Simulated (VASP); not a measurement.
Input of a VASP 6.6.1 run:

Contents of INCAR:

```
SYSTEM = BeH2
ALGO = Normal
EDIFF = 1E-6
ENCUT = 520
GGA = PE
ISIF = 2
ISMEAR = 0
LASPH = .TRUE.
LCHARG = .FALSE.
LREAL = Auto
LWAVE = .FALSE.
NBANDS = 34
NELM = 80
PREC = Accurate
SIGMA = 0.1
```

KPOINTS

```
k-points
0
G
  4 4 4
  0 0 0
```

POSCAR

```
BeH2
1.0
   -3.8418784400      3.8418784400      3.1700221800
    3.8418784400     -3.8418784400      3.1700221800
    3.8418784400      3.8418784400     -3.1700221800
Be H
8 16
Direct
    0.5385858800      0.0385858800      0.2035503400
    0.8350355400      0.3350355400      0.7964496600
    0.0385858800      0.8350355400      0.5000000000
    0.3350355400      0.5385858800      0.5000000000
    0.6649644600      0.4614141200      0.5000000000
    0.9614141200      0.1649644600      0.5000000000
    0.1649644600      0.6649644600      0.2035503400
    0.4614141200      0.9614141200      0.7964496600
    0.6017751700      0.2500000000      0.3517751700
    0.7500000000      0.1017751700      0.3517751700
    0.3517751700      0.8517751700      0.2035503400
    0.5000000000      0.0000000000      0.0000000000
    0.7500000000      0.3982248300      0.6482248300
    0.8982248300      0.2500000000      0.6482248300
    0.0000000000      0.5000000000      0.0000000000
    0.6482248300      0.1482248300      0.7964496600
    0.8517751700      0.6482248300      0.5000000000
    0.0000000000      0.0000000000      0.5000000000
    0.1017751700      0.7500000000      0.3517751700
    0.2500000000      0.8982248300      0.6482248300
    0.5000000000      0.5000000000      0.5000000000
    0.1482248300      0.3517751700      0.5000000000
    0.2500000000      0.6017751700      0.3517751700
    0.3982248300      0.7500000000      0.6482248300
```

Potentials or basis: VASP PAW PBE potentials, release 64 (Be, H).

Command:

```sh
$ cat potpaw_PBE.64/Be/POTCAR potpaw_PBE.64/H/POTCAR > POTCAR
$ mpirun -np 1 vasp_std > vasp.out
```

Task: Estimate the pressure.

Result: 34.9 GPa.

Task: Predict the largest force.

Result: 1.605 eV/Å.

Task: What does it give for the band gap on the k mesh?

Result: 4.95 eV (least direct gap 5.32 eV).

Stress tensor (GPa, compression positive):
```
34.62  0.00  0.00
 0.00 34.62  0.00
 0.00  0.00 35.45
```

Caveat: the cell stands under pressure; forces of over 1 eV/Å act on the atoms, so gaps and moduli don't describe the material at rest. A k mesh can miss the band edges.

The PBE single point behind this (24 atoms in its input) took 2.3 min on one MPI rank of Intel Xeon Platinum 8488C (Sapphire Rapids). The host was shared, so the time is rough.
